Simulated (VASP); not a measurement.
# Ta2Bi2O (I4/mmm) in VASP: single point with PBE

Aim: the single point of Ta2Bi2O with PBE.

All numbers are computed with VASP 6.6.1; they aren't measurements. Logs are shortened: lines on timing, memory, paths and dates and some standing lists are left out, and cuts for length are marked.

## 1. The cell of the first run

Symmetry: I4/mmm, No. 139, tetragonal system. Conventional cell: a = 5.214 Å, b = 5.214 Å, c = 7.232 Å, α = 90.00°, β = 90.00°, γ = 90.00°. Within 2.6 Å of Ta (site symmetry 4mm) lie 1 O at 2.00 Å. Bi (site symmetry mmm) has 2 O at 2.61 Å and 8 Ta at 3.07 to 3.28 Å within 3.4 Å. O (site symmetry 4/mmm) has 2 Ta at 2.00 Å and 4 Bi at 2.61 Å within 2.7 Å.

The cell was generated, and may not be a known phase.

## 2. Single point, PBE

INCAR reads:

```
ALGO = Normal ; EDIFF = 1E-6
ENCUT = 600 ; GGA = PE
GGA_COMPAT = False ; ISIF = 2
ISMEAR = 0 ; LASPH = True
LCHARG = False ; LREAL = False
LWAVE = False ; NBANDS = 37
NELM = 120 ; PREC = Accurate
SIGMA = 0.15
```

KPOINTS reads:

```
k-points
0
Gamma
  3 3 3
```

POSCAR reads:

```
Ta2Bi2O
1.0
   -2.6071761537      2.6071761537      3.6157625246
    2.6071761537     -2.6071761537      3.6157625246
    2.6071761537      2.6071761537     -3.6157625246
Ta Bi O
2 2 1
Direct
    0.2240312769      0.2240312769      0.0000000000
    0.7759687231      0.7759687231      0.0000000000
    0.5000000000      0.0000000000      0.5000000000
    0.0000000000      0.5000000000      0.5000000000
    0.5000000000      0.5000000000      0.0000000000
```

Potentials or basis: VASP PAW PBE potentials, release 64 (Ta_pv, Bi_d, O).

Started as:

```bash
$ cat potpaw_PBE.64/Ta_pv/POTCAR potpaw_PBE.64/Bi_d/POTCAR potpaw_PBE.64/O/POTCAR > POTCAR
$ mpirun -np 1 vasp_std > vasp.out
```

OUTCAR:

```text
EDIFF = 1E-6
   ENCUT = 600
   GGA = PE
   ISIF = 2
   ISMEAR = 0
   LASPH = True
   LREAL = False
   NELM = 120
   PREC = Accurate

 ion  position               nearest neighbor table
   1  0.224  0.224  0.000-   5 2.00   4 3.07   3 3.07   4 3.07   3 3.07   2 3.24   3 3.28   4 3.28
                             4 3.28   3 3.28
   2  0.776  0.776  0.000-   5 2.00   4 3.07   3 3.07   3 3.07   4 3.07   1 3.24   4 3.28   3 3.28
                             3 3.28   4 3.28
   3  0.500  0.000  0.500-   5 2.61   5 2.61   1 3.07   1 3.07   2 3.07   2 3.07   2 3.28   1 3.28
                             1 3.28   2 3.28   4 3.62   4 3.62   4 3.69   4 3.69   4 3.69   4 3.69
   4  0.000  0.500  0.500-   5 2.61   5 2.61   1 3.07   1 3.07   2 3.07   2 3.07   2 3.28   1 3.28
                             1 3.28   2 3.28   3 3.62   3 3.62   3 3.69   3 3.69   3 3.69   3 3.69
   5  0.500  0.500  0.000-   1 2.00   2 2.00   3 2.61   4 2.61   3 2.61   4 2.61

  LATTYP: Found a body centered tetragonal cell.
 ALAT       =     5.2143523074
 C/A-ratio  =     1.3868501058

  Lattice vectors:

 A1 = (  -2.6071761537,   2.6071761537,   3.6157625246)
 A2 = (   2.6071761537,  -2.6071761537,   3.6157625246)
 A3 = (   2.6071761537,   2.6071761537,  -3.6157625246)

Analysis of symmetry for initial positions (statically):
=====================================================================
 Subroutine PRICEL returns:
 Original cell was already a primitive cell.

 Routine SETGRP: Setting up the symmetry group for a
 body centered tetragonal supercell.

 Subroutine GETGRP returns: Found 16 space group operations
 (whereof 16 operations were pure point group operations)
 out of a pool of 16 trial point group operations.

The static configuration has the point symmetry D_4h.

Analysis of symmetry for dynamics (positions and initial velocities):
=====================================================================
 Subroutine PRICEL returns:
 Original cell was already a primitive cell.

 Routine SETGRP: Setting up the symmetry group for a
 body centered tetragonal supercell.

 Subroutine GETGRP returns: Found 16 space group operations
 (whereof 16 operations were pure point group operations)
 out of a pool of 16 trial point group operations.

The dynamic configuration has the point symmetry D_4h.

 Subroutine INISYM returns: Found 16 space group operations
 (whereof 16 operations are pure point group operations),
 and found     1 'primitive' translations

----------------------------------------------------------------------------------------
[... 83 lines left out ...]
   NSW    =      0    number of steps for IOM
   IBRION =     -1    ionic relax: 0-MD 1-quasi-New 2-CG
   NFREE  =      0    steps in history (QN), initial steepest desc. (CG)
   ISIF   =      2    stress and relaxation
   ISYM   =      2    0-nonsym 1-usesym 2-fastsym
   POTIM  = 0.5000    time-step for ionic-motion
   TEBEG  =    0.0;   TEEND  =   0.0 temperature during run
   PSTRESS=    0.0 pullay stress
   NELECT =      58.0000    total number of electrons
   NUPDOWN=      -1.0000    fix difference up-down
   EMIN   =  10.00;   EMAX   =-10.00  energy-range for DOS
   EFERMI =   0.00;   METHOD = LEGACY
   ISMEAR =     0;   SIGMA  =   0.15  broadening in eV -4-tet -1-fermi 0-gaus
   EFERMI_NEDOS =   21; number of points for ismear=-14 and -15
   IALGO  =     38    algorithm
   IMIX   =      4    mixing-type and parameters
     AMIX     =   0.40;   BMIX     =  1.00
     AMIX_MAG =   1.60;   BMIX_MAG =  1.00
  volume/ion in A,a.u.               =      19.66       132.69
  Fermi-wavevector in a.u.,A,eV,Ry     =   1.373042  2.594674 25.650321  1.885245
  Thomas-Fermi vector in A             =   2.498595
   LORBIT       =      0    0 simple, 1 ext, 2 COOP (PROOUT), +10 PAW based schemes
   GGA     = PE    functional components
   LHFCALC =     F    Hartree Fock is set to
   AEXX    =    0.0000 exact exchange contribution
   IVDW    =     0    specifies the selected vdW correction
   LEPSILON=     F    determine dielectric tensor
   LRPA    =     F    only Hartree local field effects (RPA)
 non-spin polarized calculation
 Gauss-broadening in eV      SIGMA  =   0.15
  energy-cutoff  :      600.00
  volume of cell :       98.31
 maximum number of plane-waves:      3303
 NGX is ok and might be reduce to    42

 number of electron      58.0000001 magnetization

 Free energy of the ion-electron system (eV)
  ---------------------------------------------------
  ext. energy  EPLUGINS =         0.00000000
  ---------------------------------------------------
  free energy    TOTEN  =       -36.08128114 eV

  energy without entropy =      -36.02778485  energy(sigma->0) =      -36.05453299

 E-fermi :   8.3099     XC(G=0): -11.6552

 val. band max:        8.3034493211   @ k =  -0.3333   0.3333   0.3333
 cond. band min:       8.3184814395   @ k =  -0.3333   0.3333   0.0000
 fundamental gap:      0.0150321184
 Fermi energy:         8.3098637671

 k-point     1 :       0.0000    0.0000    0.0000
  band No.  band energies     occupation
      1     -27.3221      2.00000
      2     -27.1479      2.00000
      3     -26.9011      2.00000
      4     -26.9011      2.00000
      5     -26.8657      2.00000
      6     -26.8657      2.00000
[... 229 lines left out ...]
     36      12.1764      0.00000
     37      12.1764      0.00000

------------------------ aborting loop because EDIFF is reached ----------------------------------------

  FORCE on cell =-STRESS in cart. coord.  units (eV):
  Direction    XX          YY          ZZ          XY          YZ          ZX
  --------------------------------------------------------------------------------------
  -------------------------------------------------------------------------------------
  Total       -0.3584760     -0.3584760      0.1825171      0.0000000      0.0000000      0.0000000
  in kB       -5.8421139     -5.8421139      2.9744975      0.0000000      0.0000000      0.0000000
  external PRESSURE =      -2.9032435 kB  Pullay stress =       0.0000000 kB

 VOLUME and BASIS-vectors are now :
 -----------------------------------------------------------------------------
  energy-cutoff  :      600.00
  volume of cell :       98.31
      direct lattice vectors                 reciprocal lattice vectors
    -2.607176154  2.607176154  3.615762525     0.000000000  0.191778373  0.138283418
     2.607176154 -2.607176154  3.615762525     0.191778373  0.000000000  0.138283418
     2.607176154  2.607176154 -3.615762525     0.191778373  0.191778373  0.000000000

 POSITION                                       TOTAL-FORCE (eV/Angst)
 -----------------------------------------------------------------------------------
      0.00000      0.00000      1.62009         0.000000      0.000000     -0.048894
      0.00000      0.00000      5.61144        -0.000000     -0.000000      0.048894
      0.00000      2.60718      0.00000        -0.000000     -0.000000     -0.000000
      2.60718      0.00000      0.00000        -0.000000     -0.000000     -0.000000
      0.00000      0.00000      3.61576        -0.000000     -0.000000     -0.000000
 -----------------------------------------------------------------------------------
    total drift:                               -0.000000     -0.000000      0.000000

  FREE ENERGIE OF THE ION-ELECTRON SYSTEM (eV)
  ---------------------------------------------------
  free  energy   TOTEN  =       -36.0812811382 eV

  energy  without entropy=      -36.0277848454  energy(sigma->0) =      -36.05453299
```

OSZICAR:

```text
N       E                     dE             d eps       ncg     rms          rms(c)
DAV:   1     0.727150940554E+03    0.72715E+03   -0.33780E+04   444   0.212E+03
DAV:   2     0.437519525922E+02   -0.68340E+03   -0.66706E+03   444   0.573E+02
DAV:   3    -0.348284908442E+02   -0.78580E+02   -0.75811E+02   524   0.190E+02
DAV:   4    -0.393854060198E+02   -0.45569E+01   -0.44693E+01   544   0.419E+01
DAV:   5    -0.395607015319E+02   -0.17530E+00   -0.17479E+00   598   0.853E+00    0.195E+01
DAV:   6    -0.367315042911E+02    0.28292E+01   -0.22184E+01   601   0.265E+01    0.933E+00
DAV:   7    -0.361230799596E+02    0.60842E+00   -0.42758E+00   524   0.108E+01    0.575E+00
DAV:   8    -0.360826198263E+02    0.40460E-01   -0.62346E-01   560   0.511E+00    0.728E-01
DAV:   9    -0.360817541550E+02    0.86567E-03   -0.49645E-02   527   0.134E+00    0.319E-01
DAV:  10    -0.360812334304E+02    0.52072E-03   -0.35247E-03   608   0.505E-01    0.104E-01
DAV:  11    -0.360812854445E+02   -0.52014E-04   -0.79310E-04   601   0.238E-01    0.437E-02
DAV:  12    -0.360812958431E+02   -0.10399E-04   -0.21985E-04   576   0.104E-01    0.305E-02
DAV:  13    -0.360812802760E+02    0.15567E-04   -0.52052E-05   563   0.453E-02    0.375E-03
DAV:  14    -0.360812811382E+02   -0.86220E-06   -0.85136E-06   462   0.150E-02
   1 F= -.36081281E+02 E0= -.36054533E+02  d E =-.534963E-01
```

Run time: 50 s. Hardware: 1 thread of Intel Xeon 8481C, shared host; peak memory 0.25 GiB.

What came out:

| Item | Value |
| --- | --- |
| Free energy | -36.0813 eV |
| Pressure | -0.3 GPa |
| Largest force | 0.049 eV/Å |
| Band gap on the k mesh | zero (bands 29 and 30 overlap by 0.78 eV) |

Forces on the atoms (eV/Å):
```
Ta   0.000  0.000 -0.049
Ta   0.000  0.000  0.049
Bi   0.000  0.000  0.000
Bi   0.000  0.000  0.000
O    0.000  0.000  0.000
```

Stress tensor (GPa, compression positive):
```
-0.58  0.00  0.00
 0.00 -0.58  0.00
 0.00  0.00  0.30
```

Levels at points of the mesh, in eV from the Fermi level:
```
           k point  band 27  band 28  band 29  band 30  band 31  band 32
(0.00, 0.00, 0.00)    -1.32     0.55     0.64     0.64     0.86     1.19
```

Caveat: the k points lie up to 0.50 Å⁻¹ apart, too coarse for converged energies and pressures of a metal; spin-orbit coupling is left out, which moves the levels of the heavy elements.
